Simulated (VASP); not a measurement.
# Cs (P6_3/mmc) in VASP: further runs

Runs on Cs. Level: PBE. Tasks: single point, electric field gradients.

All numbers are computed with VASP 6.6.1; they aren't measurements. Logs are shortened: lines on timing, memory, paths and dates and some standing lists are left out, and cuts for length are marked.

## Step 1: The cell of the first run

Symmetry: P6_3/mmc, No. 194, hexagonal system. The conventional cell has a = 5.504 Å, b = 5.504 Å, c = 8.908 Å, α = 90.00°, β = 90.00°, γ = 120.00°.

This isn't the form of Cs at room conditions, which is bcc.

## Step 2: Single point, PBE

Input file POSCAR:

```
Cs
1.0
    5.5039041001      0.0000000000      0.0000000000
   -2.7519520501      4.7665207707      0.0000000000
    0.0000000000      0.0000000000      8.9080102370
Cs
2
Direct
    0.3333333333      0.6666666667      0.2500000000
    0.6666666667      0.3333333333      0.7500000000
```

Input file INCAR.step1:

```
SYSTEM = Cs
ALGO = Normal
EDIFF = 1E-6
ENCUT = 520
GGA = PE
ISIF = 2
ISMEAR = -1
LASPH = .True.
LCHARG = .True.
LREAL = .False.
LWAVE = .False.
NBANDS = 16
NELM = 60
PREC = Accurate
SIGMA = 0.05
```

Input file KPOINTS.step1:

```
k-points
0
Gamma
  12 12 6
  0 0 0
```

Input file INCAR.step2:

```
SYSTEM = Cs
ALGO = Normal
EDIFF = 1E-6
ENCUT = 520
GGA = PE
ICHARG = 11
ISIF = 2
ISMEAR = -5
LASPH = .True.
LCHARG = .False.
LORBIT = 11
LREAL = .False.
LWAVE = .False.
NBANDS = 16
NEDOS = 2001
NELM = 60
PREC = Accurate
SIGMA = 0.05
```

Input file KPOINTS.step2:

```
k-points
0
Gamma
  18 18 9
  0 0 0
```

Potentials or basis: VASP PAW PBE potentials, release 64 (Cs_sv).

Launch:

```
$ cat potpaw_PBE.64/Cs_sv/POTCAR > POTCAR
$ cp INCAR.step1 INCAR
$ cp KPOINTS.step1 KPOINTS
$ mpirun -np 1 vasp_std > vasp.out
$ cp INCAR.step2 INCAR
$ cp KPOINTS.step2 KPOINTS
$ mpirun -np 1 vasp_std > vasp.out
```

OUTCAR:

```text
SYSTEM = Cs
   EDIFF = 1E-6
   ENCUT = 520
   GGA = PE
   ICHARG = 11
   ISIF = 2
   ISMEAR = -5
   LASPH = .True.
   LORBIT = 11
   LREAL = .False.
   NELM = 60
   PREC = Accurate

 ion  position               nearest neighbor table
   1  0.333  0.667  0.250-
   2  0.667  0.333  0.750-

  LATTYP: Found a hexagonal cell.
 ALAT       =     5.5039041001
 C/A-ratio  =     1.6184893623

  Lattice vectors:

 A1 = (   5.5039041001,   0.0000000000,   0.0000000000)
 A2 = (  -2.7519520501,   4.7665207707,   0.0000000000)
 A3 = (   0.0000000000,   0.0000000000,   8.9080102370)

Analysis of symmetry for initial positions (statically):
=====================================================================
 Subroutine PRICEL returns:
 Original cell was already a primitive cell.

 Routine SETGRP: Setting up the symmetry group for a
 hexagonal supercell.

 Subroutine GETGRP returns: Found 24 space group operations
 (whereof 12 operations were pure point group operations)
 out of a pool of 24 trial point group operations.

The static configuration has the point symmetry D_3d.
 The point group associated with its full space group is D_6h.

Analysis of symmetry for dynamics (positions and initial velocities):
=====================================================================
 Subroutine PRICEL returns:
 Original cell was already a primitive cell.

 Routine SETGRP: Setting up the symmetry group for a
 hexagonal supercell.

 Subroutine GETGRP returns: Found 24 space group operations
 (whereof 12 operations were pure point group operations)
 out of a pool of 24 trial point group operations.

The dynamic configuration has the point symmetry D_3d.
 The point group associated with its full space group is D_6h.

 Subroutine INISYM returns: Found 24 space group operations
 (whereof 12 operations are pure point group operations),
 and found     1 'primitive' translations

----------------------------------------------------------------------------------------

                                     Primitive cell

  volume of cell :     233.6970

  direct lattice vectors                    reciprocal lattice vectors
     5.503904100  0.000000000  0.000000000     0.181689212  0.104898316  0.000000000
    -2.751952050  4.766520771  0.000000000     0.000000000  0.209796631  0.000000000
     0.000000000  0.000000000  8.908010237     0.000000000  0.000000000  0.112258515

[... 84 lines left out ...]
   NELM   =     60;   NELMIN=  2; NELMDL=  0     # of ELM steps
   EDIFF  = 0.1E-05   stopping-criterion for ELM
   LREAL  =      F    real-space projection
   EDIFFG = 0.1E-04   stopping-criterion for IOM
   NSW    =      0    number of steps for IOM
   IBRION =     -1    ionic relax: 0-MD 1-quasi-New 2-CG
   NFREE  =      0    steps in history (QN), initial steepest desc. (CG)
   ISIF   =      2    stress and relaxation
   ISYM   =      2    0-nonsym 1-usesym 2-fastsym
   POTIM  = 0.5000    time-step for ionic-motion
   TEBEG  =    0.0;   TEEND  =   0.0 temperature during run
   PSTRESS=    0.0 pullay stress
   NELECT =      18.0000    total number of electrons
   NUPDOWN=      -1.0000    fix difference up-down
   EMIN   =  10.00;   EMAX   =-10.00  energy-range for DOS
   EFERMI =   0.00;   METHOD = LEGACY
   ISMEAR =    -5;   SIGMA  =   0.05  broadening in eV -4-tet -1-fermi 0-gaus
   EFERMI_NEDOS =   21; number of points for ismear=-14 and -15
   IALGO  =     38    algorithm
   IMIX   =      4    mixing-type and parameters
     AMIX     =   0.40;   BMIX     =  1.00
     AMIX_MAG =   1.60;   BMIX_MAG =  1.00
  volume/ion in A,a.u.               =     116.85       788.53
  Fermi-wavevector in a.u.,A,eV,Ry     =   0.696543  1.316276  6.601169  0.485172
  Thomas-Fermi vector in A             =   1.779622
   LORBIT       =     11    0 simple, 1 ext, 2 COOP (PROOUT), +10 PAW based schemes
   GGA     = PE    functional components
   LHFCALC =     F    Hartree Fock is set to
   AEXX    =    0.0000 exact exchange contribution
   IVDW    =     0    specifies the selected vdW correction
   LEPSILON=     F    determine dielectric tensor
   LRPA    =     F    only Hartree local field effects (RPA)
 non-spin polarized calculation
 Fermi weights with tetrahedron method with Bloechl corrections
  energy-cutoff  :      520.00
  volume of cell :      233.70
 maximum number of plane-waves:      6325
 NGX is ok and might be reduce to    42

 number of electron      18.0000005 magnetization

 Free energy of the ion-electron system (eV)
  ---------------------------------------------------
  ext. energy  EPLUGINS =         0.00000000
  ---------------------------------------------------
  free energy    TOTEN  =        -1.70280116 eV

  energy without entropy =       -1.70280116  energy(sigma->0) =       -1.70280116

 E-fermi :   0.4176     XC(G=0):  -5.3659

 val. band max:        0.4366195127   @ k =   0.5000   0.0000   0.2222
 cond. band min:       0.4153885838   @ k =   0.2778   0.0556   0.3333
 fundamental gap:     -0.0212309289
 Fermi energy:         0.4176308522

 k-point     1 :       0.0000    0.0000    0.0000
  band No.  band energies     occupation
      1     -23.4461      2.00000
      2     -23.4403      2.00000
      3     -10.3229      2.00000
      4     -10.2123      2.00000
      5     -10.2123      2.00000
      6     -10.1938      2.00000
[... 433 lines left out ...]
      3     -10.3021      2.00000
      4     -10.2822      2.00000
      5     -10.2659      2.00000
      6     -10.2460      2.00000
[... 8 lines left out ...]
     15       2.5618      0.00000
     16       3.6247      0.00000

 [... further k-points ...]
[... 5 lines left out ...]
  --------------------------------------------------------------------------------------
  -------------------------------------------------------------------------------------
  Total        0.0005341      0.0005341      0.0108460     -0.0000000      0.0000000      0.0000000
  in kB        0.0036619      0.0036619      0.0743580     -0.0000000      0.0000000      0.0000000
  external PRESSURE =       0.0272273 kB  Pullay stress =       0.0000000 kB

 VOLUME and BASIS-vectors are now :
 -----------------------------------------------------------------------------
  energy-cutoff  :      520.00
  volume of cell :      233.70
      direct lattice vectors                 reciprocal lattice vectors
     5.503904100  0.000000000  0.000000000     0.181689212  0.104898316  0.000000000
    -2.751952050  4.766520771  0.000000000     0.000000000  0.209796631  0.000000000
     0.000000000  0.000000000  8.908010237     0.000000000  0.000000000  0.112258515

 POSITION                                       TOTAL-FORCE (eV/Angst)
 -----------------------------------------------------------------------------------
     -0.00000      3.17768      2.22700        -0.000000      0.000000      0.000000
      2.75195      1.58884      6.68101         0.000000      0.000000      0.000000
 -----------------------------------------------------------------------------------
    total drift:                                0.000000     -0.000000      0.000000

  FREE ENERGIE OF THE ION-ELECTRON SYSTEM (eV)
  ---------------------------------------------------
  free  energy   TOTEN  =        -1.7028011583 eV

  energy  without entropy=       -1.7028011583  energy(sigma->0) =       -1.70280116

 total charge

# of ion       s       p       d       tot
------------------------------------------
    1        1.854   4.681   0.009   6.544
    2        1.854   4.681   0.009   6.544
--------------------------------------------------
tot          3.709   9.362   0.017  13.088
```

Wall time 4.7 min (1 thread of Intel Xeon 6975P-C (Granite Rapids), shared host); peak memory 0.71 GiB.

Results:

| Item | Value |
| --- | --- |
| Valence electrons inside the program's atomic spheres | Cs 6.54 |

Caveat: spin-orbit coupling is left out, which moves the levels of the heavy elements.

## Step 3: Electric field gradients, PBE (112.17 Å³/atom)

This run uses another cell than the first one, of 112.17 Å³/atom.

Input file INCAR:

```
SYSTEM = Cs
PREC = Accurate
ENCUT = 520
EDIFF = 1E-8
ISMEAR = -1
SIGMA = 0.05
LREAL = .False.
LASPH = .True.
NELM = 80
ALGO = Normal
ISIF = 2
LWAVE = .False.
LCHARG = .False.
GGA = PE
LEFG = .True.
NBANDS = 16
```

Input file KPOINTS:

```
Automatic mesh
0
Gamma
  12 12 6
  0 0 0
```

Input file POSCAR:

```
Cs
1.0
    5.4295178991      0.0000000000      0.0000000000
   -2.7147589495      4.7021004309      0.0000000000
    0.0000000000      0.0000000000      8.7876169619
Cs
2
Direct
    0.3333333333      0.6666666667      0.2500000000
    0.6666666667      0.3333333333      0.7500000000
```

Potentials or basis: VASP PAW PBE potentials, release 64 (Cs_sv).

Launch:

```
$ cat potpaw_PBE.64/Cs_sv/POTCAR > POTCAR
$ mpirun -np 1 vasp_std > vasp.out
```

OUTCAR:

```text
SYSTEM = Cs
   PREC = Accurate
   ENCUT = 520
   EDIFF = 1E-8
   ISMEAR = -1
   LREAL = .False.
   LASPH = .True.
   NELM = 80
   ISIF = 2
   GGA = PE

 ion  position               nearest neighbor table
   1  0.333  0.667  0.250-
   2  0.667  0.333  0.750-

  LATTYP: Found a hexagonal cell.
 ALAT       =     5.4295178991
 C/A-ratio  =     1.6184893623

  Lattice vectors:

 A1 = (   5.4295178991,   0.0000000000,   0.0000000000)
[... 668 lines left out ...]

  FREE ENERGIE OF THE ION-ELECTRON SYSTEM (eV)
  ---------------------------------------------------
  free  energy   TOTEN  =        -1.7103120768 eV

  energy  without entropy=       -1.6887789162  energy(sigma->0) =       -1.69954550

 Electric field gradients (V/A^2)
---------------------------------------------------------------------
 ion       V_xx      V_yy      V_zz      V_xy      V_xz      V_yz
---------------------------------------------------------------------
   1      -0.370    -0.370     0.740     0.000    -0.000     0.000
   2      -0.370    -0.370     0.740     0.000     0.000    -0.000
---------------------------------------------------------------------

 Electric field gradients after diagonalization (V/A^2)
 (convention: |V_zz| > |V_xx| > |V_yy|)
----------------------------------------------------------------------
 ion       V_xx      V_yy      V_zz     asymmetry (V_yy - V_xx)/ V_zz
----------------------------------------------------------------------
   1      -0.370    -0.370     0.740       0.000
   2      -0.370    -0.370     0.740       0.000
----------------------------------------------------------------------

           NMR quadrupolar parameters

 Cq : quadrupolar parameter    Cq=e*Q*V_zz/h
 eta: asymmetry parameters     (V_yy - V_xx)/ V_zz
 Q  : nuclear electric quadrupole moment in mb (millibarn)
----------------------------------------------------------------------
 ion       Cq(MHz)       eta       Q (mb)
----------------------------------------------------------------------
   1       0.002       0.000       1.000
   2       0.002       0.000       1.000
----------------------------------------------------------------------
```

stdout:

```text
POSCAR found type information on POSCAR Cs
 POSCAR found :  1 types and       2 ions
 scaLAPACK will be used
 LDA part: xc-table for (Slater+PW92), standard interpolation
 POSCAR, INCAR and KPOINTS ok, starting setup
 FFT: planning ... GRIDC
 FFT: planning ... GRID_SOFT
 FFT: planning ... GRID
 WAVECAR not read
 entering main loop
ion   1

ion   2
```

It took 7.5 min on 1 thread of Intel Xeon 8259CL, shared host; peak memory 0.46 GiB.

What came out:

```yaml
Free_energy: -1.7103 eV
Pressure: 0.1 GPa
Band_gap_on_the_k_mesh: zero (bands 9 and 10 overlap by 1.86 eV)
Largest_electric_field_gradient_by_atom: Cs +0.7 V/Å²
```

Electric field gradients, principal values (V/Å²):
```tsv
atom	least	middle	greatest (by size)
1 Cs	-0.370	-0.370	0.740
2 Cs	-0.370	-0.370	0.740
```

Caveat: without QUAD_EFG the Cq values of the log hold for a quadrupole moment of 1 mb, not for the nuclei; spin-orbit coupling is left out, which moves the levels of the heavy elements.
